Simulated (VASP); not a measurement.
A run of VASP 6.6.1:

File INCAR:

```
PREC = Accurate
ENCUT = 520
EDIFF = 1E-6
ISMEAR = -1
SIGMA = 0.08
LREAL = False
LASPH = True
NELM = 80
ALGO = Normal
ISIF = 2
LWAVE = False
LCHARG = True
GGA = PE
LELF = True
LVHAR = True
NBANDS = 12
```

KPOINTS

```
regular mesh
0
Gamma
  13 13 13
```

POSCAR

```
Tl
1.0
    3.1852071078      0.0000000000      0.0000000000
    0.0000000000      3.1852071078      0.0000000000
    0.0000000000      0.0000000000      3.1852071078
Tl
1
Direct
    0.0000000000      0.0000000000      0.0000000000
```

Potentials or basis: VASP PAW PBE potentials, release 64 (Tl_d).

Command:

```sh
$ cat potpaw_PBE.64/Tl_d/POTCAR > POTCAR
$ mpirun -np 1 vasp_std > vasp.out
```

Hardware: 1 thread of Intel(R) Xeon(R) Platinum 8175M CPU @ 2.50GHz (Skylake/Cascade Lake), on a shared host.

Task: Estimate the wall time of this run.

Result: Wall time 17 s on 1 thread of Intel(R) Xeon(R) Platinum 8175M CPU @ 2.50GHz (Skylake/Cascade Lake) (shared host), peak memory 0.15 GiB. Counts: scf iterations 11, k points 84.
